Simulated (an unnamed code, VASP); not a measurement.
# Ca3Co: VASP beside the unnamed code

```
Ca Co
1.0
     4.52299    0.00000    0.00000
     0.00000    4.52299    0.00000
     0.00000    0.00000    4.52299
Ca Co
3 1
Cartesian
  0.0000 2.2615 2.2615
  2.2615 0.0000 2.2615
  2.2615 2.2615 0.0000
  0.0000 0.0000 0.0000
```

Alike in both runs: task relaxation of cell and atoms; functional PBE; k mesh 4 × 4 × 4; occupations gaussian, width 0.1 eV; collinear spin.

```csv
,VASP,unnamed code
version,VASP 6.6.1,unnamed code
potentials or method,"VASP PAW PBE potentials, release 64 (Ca_sv, Co), cutoff 600 eV","scalar-relativistic, plane waves, PAW"
valence electrons in the cell,39,47
```

```csv
,VASP,unnamed code,unnamed code less VASP
"gap on the k mesh at the Fermi level, each at its own relaxed structure (eV)",none,none,-
net moment per atom (μB),0.00,0.40,+0.401
size of the moment on the site where the two differ most (μB),0.00,1.79,+1.785
relaxed volume (Å³/atom),27.85,29.68,+1.836
relaxed cell length with the largest relative difference (Å),4.812,4.915,+0.1035
```

The net moments are unlike, so the other rows may belong to different states. Site moments also hang on the region over which each program counts them. A gap of «none» marks a metal or a gap that the smearing closes. VASP's potentials hold 39 valence electrons a cell and the unnamed code's 47, so a difference there can come from the potentials and not from the codes.

Noted on VASP's run: the volume moved by over 15 %.

Time and hardware:

|  | VASP | unnamed code |
| --- | --- | --- |
| wall time | not given | 45 s |
| run on | 1 core | 1 thread |
| processor | Intel Xeon Platinum 8259CL (Skylake/Cascade Lake) | Arm Neoverse V1 |
| launch command | `mpirun -np 1 vasp_std > vasp.out` | `dft run input.yaml --threads 1 --pin off --max-ram 2560MiB --backend cpu --events-out ev --progress --plain --runs-dir out` |

Each time is that of a single run on a host shared with other jobs, which can slow it. The unnamed code's time covers its whole relaxation, of 6 steps. The unnamed code was a development build.
